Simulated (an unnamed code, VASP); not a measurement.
# One calculation of Te, two programs

File INCAR:

```
ALGO     = Normal         # electronic algorithm
EDIFF    = 1E-6           # SCF threshold, eV
ENCUT    = 520            # plane-wave cutoff, eV
GGA      = PS             # functional
ISIF     = 2              # what is computed and relaxed
ISMEAR   = -1             # smearing method
LASPH    = True           # aspherical terms in the spheres
LCHARG   = True           # write CHGCAR
LELF     = True           # ELF
LREAL    = False          # projectors in reciprocal space
LVHAR    = True         
LWAVE    = False          # write WAVECAR
NBANDS   = 13             # bands
NELM     = 100            # most SCF steps
PREC     = Accurate       # precision mode
SIGMA    = 0.1            # smearing width, eV
```

Contents of KPOINTS:

```
k-points
0
Gamma
  10 10 10
```

The input POSCAR:

```
Te
1.0
    0.0000000000      2.8008349864      2.8008349864
    2.8008349864      0.0000000000      2.8008349864
    2.8008349864      2.8008349864      0.0000000000
Te
2
Direct
   -0.1250000000     -0.1250000000     -0.1250000000
    0.1250000000      0.1250000000      0.1250000000
```

Input for the unnamed code:

```yaml
crystal:
  lattice:
    - [0.0, 2.8008349864, 2.8008349864]
    - [2.8008349864, 0.0, 2.8008349864]
    - [2.8008349864, 2.8008349864, 0.0]
  atoms:
    - { symbol: Te, position: [-0.125, -0.125, -0.125] }
    - { symbol: Te, position: [0.125, 0.125, 0.125] }
kpoints:
  mp_grid: { grid: [10, 10, 10] }
scf:
  occupations: { method: fermi_dirac, width: 0.1 }
hamiltonian:
  xc: pbesol
  pseudopotentials: { kind: paw }
output:
  forces: true
  stress: true
  eigenvalues: true
  populations: true
```

Change from the starting cell: volume scaled by 0.5, PAW files.

Alike in both runs: task single point; functional PBEsol; k mesh 10 × 10 × 10; occupations fermi-dirac, width 0.1 eV; no spin polarisation.

```csv
,VASP,unnamed code
version,VASP 6.6.1,unnamed code
potentials or method,"VASP PAW PBE potentials, release 64 (Te)","PAW with the unnamed code's default frozen-core files, scalar-relativistic"
plane-wave cutoff (eV),520,420
valence electrons in the cell,12,32
```

```csv
,VASP,unnamed code,unnamed code less VASP
pressure (GPa),93.7,92.0,-1.68
```

VASP's potentials were made for PBE, not for PBEsol. Both programs put the cell under a high pressure, so it lies far from rest at this level. With one functional, cell and mesh, what is left measures potentials, basis and numerics. VASP's potentials hold 12 valence electrons a cell and the unnamed code's 32, so a difference there can come from the potentials and not from the codes.

Spin-orbit coupling is off throughout. Noted on VASP's run: the cell as given lies far from equilibrium.

Time and hardware:

|  | unnamed code | VASP |
| --- | --- | --- |
| wall time | 3 s | not given |
| run on | 1 thread | 1 core |
| processor | Arm Neoverse V1 | Intel Xeon Platinum 8488C (Sapphire Rapids) |
| launch command | `dft run input.yaml --threads 1 --pin off --max-ram 2048MiB --backend cpu --events-out ev --progress --plain --runs-dir out` | `mpirun -np 1 vasp_std > vasp.out` |

Each time is that of a single run on a shared host, so it is rough. A time includes anything else that the run computed. The unnamed code was a development build.
